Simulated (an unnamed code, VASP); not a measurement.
# Hf2N: VASP beside the unnamed code

```
CELL_PARAMETERS angstrom
5.31312 0.00000 0.00000
0.00000 5.31312 0.00000
0.00000 0.00000 3.24210
ATOMIC_POSITIONS crystal
Hf 0.29554 0.29554 0.00000
Hf 0.70446 0.70446 0.00000
Hf 0.79554 0.20446 0.50000
Hf 0.20446 0.79554 0.50000
N 0.00000 0.00000 0.00000
N 0.50000 0.50000 0.50000
```

Alike in both runs: task relaxation of cell and atoms; functional r2SCAN; k mesh 4 × 4 × 8; occupations gaussian, width 0.1 eV; no spin polarisation.

|  | VASP | unnamed code |
| --- | --- | --- |
| version | VASP 6.6.1 | unnamed code |
| potentials or method | VASP PAW PBE potentials, release 64 (Hf_pv, N) | scalar-relativistic, plane waves, PAW |
| plane-wave cutoff (eV) | 600 | 500 |
| valence electrons in the cell | 50 | 114 |

|  | VASP | unnamed code | unnamed code less VASP |
| --- | --- | --- | --- |
| gap on the k mesh at the Fermi level, each at its own relaxed structure (eV) | none | none | - |
| relaxed volume (Å³/atom) | 15.26 | 15.37 | +0.112 |
| relaxed length of the cell vector where the two differ most in proportion (Å) | 3.241 | 3.249 | +0.0082 |

VASP's potentials were made for PBE, not for r2SCAN. A gap of «none» marks a metal or a gap that the smearing closes. VASP's potentials hold 50 valence electrons a cell and the unnamed code's 114, so a difference there can come from the potentials and not from the codes.

Neither program's run includes spin-orbit coupling.

How long it took:

- unnamed code: 54 s of wall time on 1 thread of a virtual AMD Turin (Zen 5), started by `dft run input.yaml --threads 1 --pin off --max-ram 2560MiB --backend cpu --events-out ev --progress --plain --runs-dir out`.

Each time is that of a single run on a host shared with other jobs, which can slow it. The unnamed code's time covers its whole relaxation, of 6 steps. The unnamed code was a development build.
